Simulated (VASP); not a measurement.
# Ir (P6/mmm) in VASP: single point with r2SCAN

Aim: the single point of Ir with r2SCAN.

All numbers are computed with VASP 6.6.1; they aren't measurements. Logs are shortened: lines on timing, memory, paths and dates and some standing lists are left out, and cuts for length are marked.

## (1) The cell of the first run

It takes space group P6/mmm (No. 191, hexagonal). Conventional cell: a = 4.351 Å, b = 4.351 Å, c = 2.680 Å, α = 90.00°, β = 90.00°, γ = 120.00°. Within 3.5 Å of Ir (site symmetry 6/mmm) lie 14 Ir at 2.68 to 2.85 Å. Within 3.3 Å of Ir (site symmetry -6m2) lie 11 Ir at 2.51 to 2.85 Å.

This isn't the form of Ir at room conditions, which is fcc.

## (2) Single point, r2SCAN

Input file POSCAR:

```
Ir
1.0
    4.3508502784      0.0000000000      0.0000000000
   -2.1754251392      3.7679468691      0.0000000000
    0.0000000000      0.0000000000      2.6799313043
Ir
3
Direct
    0.0000000000      0.0000000000      0.0000000000
    0.3333333333      0.6666666667      0.5000000000
    0.6666666667      0.3333333333      0.5000000000
```

Input file INCAR.step1:

```
PREC = Accurate
ENCUT = 520
ISMEAR = 0
SIGMA = 0.1
LREAL = False
LASPH = True
NELM = 100
NBANDS = 20
GGA = PE
ALGO = Normal
EDIFF = 1E-4
LWAVE = True
LCHARG = False
```

Input file INCAR.step2:

```
PREC = Accurate
ENCUT = 520
EDIFF = 1E-7
ISMEAR = 0
SIGMA = 0.1
LREAL = False
LASPH = True
NELM = 100
ALGO = Normal
ISIF = 2
LWAVE = False
LCHARG = False
METAGGA = R2SCAN
LMIXTAU = True
NBANDS = 20
ISTART = 1
```

Input file KPOINTS:

```
Automatic mesh
0
Gamma
  12 12 16
```

Potentials or basis: VASP PAW PBE potentials, release 64 (Ir).

On the command line:

```
> cat potpaw_PBE.64/Ir/POTCAR > POTCAR
> cp INCAR.step1 INCAR
> mpirun -np 1 vasp_std > vasp.out
> cp INCAR.step2 INCAR
> mpirun -np 1 vasp_std > vasp.out
```

OUTCAR:

```text
PREC = Accurate
   ENCUT = 520
   EDIFF = 1E-7
   ISMEAR = 0
   LREAL = False
   LASPH = True
   NELM = 100
   ISIF = 2
   METAGGA = R2SCAN
   ISTART = 1

 ion  position               nearest neighbor table
   1  0.000  0.000  0.000-   2 2.85   3 2.85   2 2.85   3 2.85   2 2.85   2 2.85   3 2.85   3 2.85
                             3 2.85   3 2.85   2 2.85   2 2.85
   2  0.333  0.667  0.500-   3 2.51   3 2.51   3 2.51   1 2.85   1 2.85   1 2.85   1 2.85   1 2.85
                             1 2.85
   3  0.667  0.333  0.500-   2 2.51   2 2.51   2 2.51   1 2.85   1 2.85   1 2.85   1 2.85   1 2.85
                             1 2.85

  LATTYP: Found a hexagonal cell.
 ALAT       =     4.3508502784
 C/A-ratio  =     0.6159557633

  Lattice vectors:

 A1 = (   4.3508502784,   0.0000000000,   0.0000000000)
 A2 = (  -2.1754251392,   3.7679468691,   0.0000000000)
 A3 = (   0.0000000000,   0.0000000000,   2.6799313043)

Analysis of symmetry for initial positions (statically):
=====================================================================
 Subroutine PRICEL returns:
 Original cell was already a primitive cell.

 Routine SETGRP: Setting up the symmetry group for a
 hexagonal supercell.

 Subroutine GETGRP returns: Found 24 space group operations
 (whereof 24 operations were pure point group operations)
 out of a pool of 24 trial point group operations.

The static configuration has the point symmetry D_6h.

Analysis of symmetry for dynamics (positions and initial velocities):
=====================================================================
 Subroutine PRICEL returns:
 Original cell was already a primitive cell.

 Routine SETGRP: Setting up the symmetry group for a
 hexagonal supercell.

 Subroutine GETGRP returns: Found 24 space group operations
 (whereof 24 operations were pure point group operations)
 out of a pool of 24 trial point group operations.

The dynamic configuration has the point symmetry D_6h.

 Subroutine INISYM returns: Found 24 space group operations
 (whereof 24 operations are pure point group operations),
 and found     1 'primitive' translations

----------------------------------------------------------------------------------------

                                     Primitive cell

  volume of cell :      43.9342

  direct lattice vectors                    reciprocal lattice vectors
     4.350850278  0.000000000  0.000000000     0.229840131  0.132698262  0.000000000
    -2.175425139  3.767946869  0.000000000     0.000000000  0.265396524  0.000000000
     0.000000000  0.000000000  2.679931304     0.000000000  0.000000000  0.373143893

  length of vectors
     4.350850278  4.350850278  2.679931304     0.265396524  0.265396524  0.373143893

  position of ions in fractional coordinates (direct lattice)
     0.000000000  0.000000000  0.000000000
     0.333333333  0.666666667  0.500000000
     0.666666667  0.333333333  0.500000000

  ion indices of the primitive-cell ions
   primitive index   ion index
                 1           1
                 2           2
                 3           3

----------------------------------------------------------------------------------------

 KPOINTS: Automatic mesh

Automatic generation of k-mesh.
 Grid dimensions read from file:
 generate k-points for:   12   12   16

 Generating k-lattice:

  Cartesian coordinates                     Fractional coordinates (reciprocal lattice)
     0.019153344  0.011058188  0.000000000     0.083333333  0.000000000  0.000000000
     0.000000000  0.022116377  0.000000000     0.000000000  0.083333333  0.000000000
     0.000000000  0.000000000  0.023321493     0.000000000  0.000000000  0.062500000

  Length of vectors
     0.022116377  0.022116377  0.023321493

  Shift w.r.t. Gamma in fractional coordinates (k-lattice)
     0.000000000  0.000000000  0.000000000

 Subroutine IBZKPT returns following result:
 ===========================================

 Found    171 irreducible k-points:

 Following reciprocal coordinates:
            Coordinates               Weight
  0.000000  0.000000  0.000000      1.000000
  0.083333  0.000000  0.000000      6.000000
  0.166667  0.000000  0.000000      6.000000
  0.250000 -0.000000  0.000000      6.000000
  0.333333  0.000000  0.000000      6.000000
  0.416667  0.000000  0.000000      6.000000
[... 16 lines left out ...]
  0.250000 -0.000000  0.062500     12.000000
  0.333333  0.000000  0.062500     12.000000
 [... further k-points ...]
   k-points           NKPTS =    171   k-points in BZ     NKDIM =    171   number of bands    NBANDS=     20
   number of dos      NEDOS =    301   number of ions     NIONS =      3
   total plane-waves  NPLWV =  20480
   dimension x,y,z NGX =    32 NGY =   32 NGZ =   20
   dimension x,y,z NGXF=    64 NGYF=   64 NGZF=   40
   ions per type =               3
   NGX,Y,Z   is equivalent  to a cutoff of  12.23, 12.23, 12.41 a.u.
   NGXF,Y,Z  is equivalent  to a cutoff of  24.45, 24.45, 24.81 a.u.
 SYSTEM =  unknown system
   PREC   = accura    normal or accurate (medium, high low for compatibility)
   ISTART =      1    job   : 0-new  1-cont  2-samecut
   ICHARG =      0    charge: 1-file 2-atom 10-const
   ISPIN  =      1    spin polarized calculation?
   LNONCOLLINEAR =      F non collinear calculations
   LSORBIT =      F    spin-orbit coupling
   LASPH  =      T    aspherical Exc in radial PAW
   ENCUT  =  520.0 eV  38.22 Ry    6.18 a.u.   8.09  8.09  4.98*2*pi/ulx,y,z
   NELM   =    100;   NELMIN=  2; NELMDL=  0     # of ELM steps
   EDIFF  = 0.1E-06   stopping-criterion for ELM
   LREAL  =      F    real-space projection
   EDIFFG = 0.1E-05   stopping-criterion for IOM
   NSW    =      0    number of steps for IOM
   IBRION =     -1    ionic relax: 0-MD 1-quasi-New 2-CG
   NFREE  =      0    steps in history (QN), initial steepest desc. (CG)
   ISIF   =      2    stress and relaxation
   ISYM   =      2    0-nonsym 1-usesym 2-fastsym
   POTIM  = 0.5000    time-step for ionic-motion
   TEBEG  =    0.0;   TEEND  =   0.0 temperature during run
   PSTRESS=    0.0 pullay stress
   NELECT =      27.0000    total number of electrons
   NUPDOWN=      -1.0000    fix difference up-down
   EMIN   =  10.00;   EMAX   =-10.00  energy-range for DOS
   EFERMI =   0.00;   METHOD = LEGACY
   ISMEAR =     0;   SIGMA  =   0.10  broadening in eV -4-tet -1-fermi 0-gaus
   EFERMI_NEDOS =   21; number of points for ismear=-14 and -15
   IALGO  =     38    algorithm
   IMIX   =      4    mixing-type and parameters
     AMIX     =   0.40;   BMIX     =  1.00
     AMIX_MAG =   1.60;   BMIX_MAG =  1.00
  volume/ion in A,a.u.               =      14.64        98.83
  Fermi-wavevector in a.u.,A,eV,Ry     =   1.391859  2.630232 26.358177  1.937271
  Thomas-Fermi vector in A             =   2.515657
   LORBIT       =      0    0 simple, 1 ext, 2 COOP (PROOUT), +10 PAW based schemes
   METAGGA = R2SCAN    functional components
   LHFCALC =     F    Hartree Fock is set to
   AEXX    =    0.0000 exact exchange contribution
   IVDW    =     0    specifies the selected vdW correction
   LEPSILON=     F    determine dielectric tensor
   LRPA    =     F    only Hartree local field effects (RPA)
 non-spin polarized calculation
 Gauss-broadening in eV      SIGMA  =   0.10
  energy-cutoff  :      520.00
  volume of cell :       43.93
 maximum number of plane-waves:      1202
   NGX = 17   NGY = 17   NGZ =  9

 number of electron      27.0000002 magnetization

 Free energy of the ion-electron system (eV)
  ---------------------------------------------------
  ext. energy  EPLUGINS =         0.00000000
  ---------------------------------------------------
  free energy    TOTEN  =      -156.04111333 eV

  energy without entropy =     -156.01676446  energy(sigma->0) =     -156.02893890

 E-fermi :   9.5902     XC(G=0): -15.0609

 val. band max:        9.5899081864   @ k =   0.1667   0.0000   0.5000
 cond. band min:       9.5925699161   @ k =   0.5000  -0.0000   0.2500
 fundamental gap:      0.0026617297
 Fermi energy:         9.5901699811

 k-point     1 :       0.0000    0.0000    0.0000
  band No.  band energies     occupation
      1      -1.5475      2.00000
      2       2.2555      2.00000
      3       4.6287      2.00000
      4       4.9260      2.00000
      5       4.9260      2.00000
      6       4.9357      2.00000
[... 12 lines left out ...]
     19      18.3982      0.00000
     20      18.3982      0.00000

 k-point     2 :       0.0833    0.0000    0.0000
  band No.  band energies     occupation
      1      -1.4350      2.00000
      2       2.2899      2.00000
      3       4.1859      2.00000
      4       4.5152      2.00000
      5       4.5719      2.00000
      6       5.2015      2.00000
[... 12 lines left out ...]
     19      16.9896      0.00000
     20      17.8464      0.00000

 k-point     3 :       0.1667    0.0000    0.0000
  band No.  band energies     occupation
      1      -1.1053      2.00000
      2       2.3644      2.00000
      3       3.4915      2.00000
      4       4.2306      2.00000
      5       4.2312      2.00000
      6       5.1819      2.00000
[... 12 lines left out ...]
     19      16.7850      0.00000
     20      18.4411      0.00000

 k-point     4 :       0.2500   -0.0000    0.0000
  band No.  band energies     occupation
      1      -0.5830      2.00000
      2       2.3072      2.00000
      3       3.0360      2.00000
      4       3.8441      2.00000
      5       4.0711      2.00000
      6       5.0312      2.00000
[... 12 lines left out ...]
     19      17.0516      0.00000
     20      19.5929      0.00000

 k-point     5 :       0.3333    0.0000    0.0000
  band No.  band energies     occupation
      1       0.0876      2.00000
      2       1.9660      2.00000
      3       2.8829      2.00000
      4       3.5828      2.00000
      5       4.0159      2.00000
      6       4.7747      2.00000
[... 12 lines left out ...]
     19      17.3046      0.00000
     20      21.1944      0.00000

 k-point     6 :       0.4167    0.0000    0.0000
  band No.  band energies     occupation
      1       0.8245      2.00000
      2       1.6858      2.00000
      3       2.4330      2.00000
      4       3.7296      2.00000
      5       4.0272      2.00000
      6       4.4405      2.00000
[... 12 lines left out ...]
     19      17.4830      0.00000
     20      23.0687      0.00000

 k-point     7 :       0.5000   -0.0000    0.0000
  band No.  band energies     occupation
      1       1.2783      2.00000
      2       1.8038      2.00000
      3       1.8372      2.00000
      4       4.0297      2.00000
      5       4.0437      2.00000
      6       4.1088      2.00000
[... 12 lines left out ...]
     19      17.5479      0.00000
     20      24.3335      0.00000
[... 277 lines left out ...]
 k-point    20 :       0.0000    0.0000    0.0625
  band No.  band energies     occupation
      1      -1.4284      2.00000
      2       2.3895      2.00000
      3       4.8156      2.00000
      4       4.8182      2.00000
      5       4.8182      2.00000
      6       4.8395      2.00000
[... 12 lines left out ...]
     19      18.5384      0.00000
     20      18.5400      0.00000

 k-point    21 :       0.0833    0.0000    0.0625
  band No.  band energies     occupation
      1      -1.3168      2.00000
      2       2.4256      2.00000
      3       4.1746      2.00000
      4       4.4438      2.00000
      5       4.6551      2.00000
      6       5.2058      2.00000
[... 12 lines left out ...]
     19      17.1139      0.00000
     20      17.9237      0.00000

 k-point    22 :       0.1667    0.0000    0.0625
  band No.  band energies     occupation
      1      -0.9894      2.00000
      2       2.5048      2.00000
      3       3.4991      2.00000
      4       4.1823      2.00000
      5       4.3033      2.00000
      6       5.2541      2.00000
[... 12 lines left out ...]
     19      16.7566      0.00000
     20      18.5076      0.00000

 k-point    23 :       0.2500   -0.0000    0.0625
  band No.  band energies     occupation
      1      -0.4703      2.00000
      2       2.4282      2.00000
      3       3.0972      2.00000
      4       3.8992      2.00000
      5       4.0385      2.00000
      6       5.1188      2.00000
[... 12 lines left out ...]
     19      17.0247      0.00000
     20      19.6625      0.00000

 k-point    24 :       0.3333    0.0000    0.0625
  band No.  band energies     occupation
      1       0.1971      2.00000
      2       2.0586      2.00000
      3       3.0076      2.00000
      4       3.6154      2.00000
      5       3.9944      2.00000
      6       4.8596      2.00000
[... 12 lines left out ...]
     19      17.2779      0.00000
     20      21.2737      0.00000

 [... further k-points ...]

------------------------ aborting loop because EDIFF is reached ----------------------------------------

  FORCE on cell =-STRESS in cart. coord.  units (eV):
  Direction    XX          YY          ZZ          XY          YZ          ZX
  --------------------------------------------------------------------------------------
  -------------------------------------------------------------------------------------
  Total        0.6611553      0.6611553      0.5451420     -0.0000000      0.0000000     -0.0000000
  in kB       24.1107936     24.1107936     19.8800567     -0.0000000      0.0000000     -0.0000000
  external PRESSURE =      22.7005480 kB  Pullay stress =       0.0000000 kB

 VOLUME and BASIS-vectors are now :
 -----------------------------------------------------------------------------
  energy-cutoff  :      520.00
  volume of cell :       43.93
      direct lattice vectors                 reciprocal lattice vectors
     4.350850278  0.000000000  0.000000000     0.229840131  0.132698262  0.000000000
    -2.175425139  3.767946869  0.000000000     0.000000000  0.265396524  0.000000000
     0.000000000  0.000000000  2.679931304     0.000000000  0.000000000  0.373143893

 POSITION                                       TOTAL-FORCE (eV/Angst)
 -----------------------------------------------------------------------------------
      0.00000      0.00000      0.00000        -0.000000      0.000000      0.000000
     -0.00000      2.51196      1.33997        -0.000000      0.000000      0.000000
      2.17543      1.25598      1.33997         0.000000     -0.000000     -0.000000
 -----------------------------------------------------------------------------------
    total drift:                               -0.000000      0.000000      0.000000

  FREE ENERGIE OF THE ION-ELECTRON SYSTEM (eV)
  ---------------------------------------------------
  free  energy   TOTEN  =      -156.0411133277 eV

  energy  without entropy=     -156.0167644625  energy(sigma->0) =     -156.02893890
```

Run time: 14 min. Hardware: 1 thread of Oxide Virtual Turin-like, shared host; peak memory 0.22 GiB.

Results:

- Free energy: -156.0411 eV
- Pressure: 2.3 GPa
- Band gap on the k mesh: zero (an odd number of electrons rules out a gap without spin polarisation)

Caveat: the PAW data sets were made with another functional, which shifts forces and pressure a little; spin-orbit coupling is left out, which moves the levels of the heavy elements.
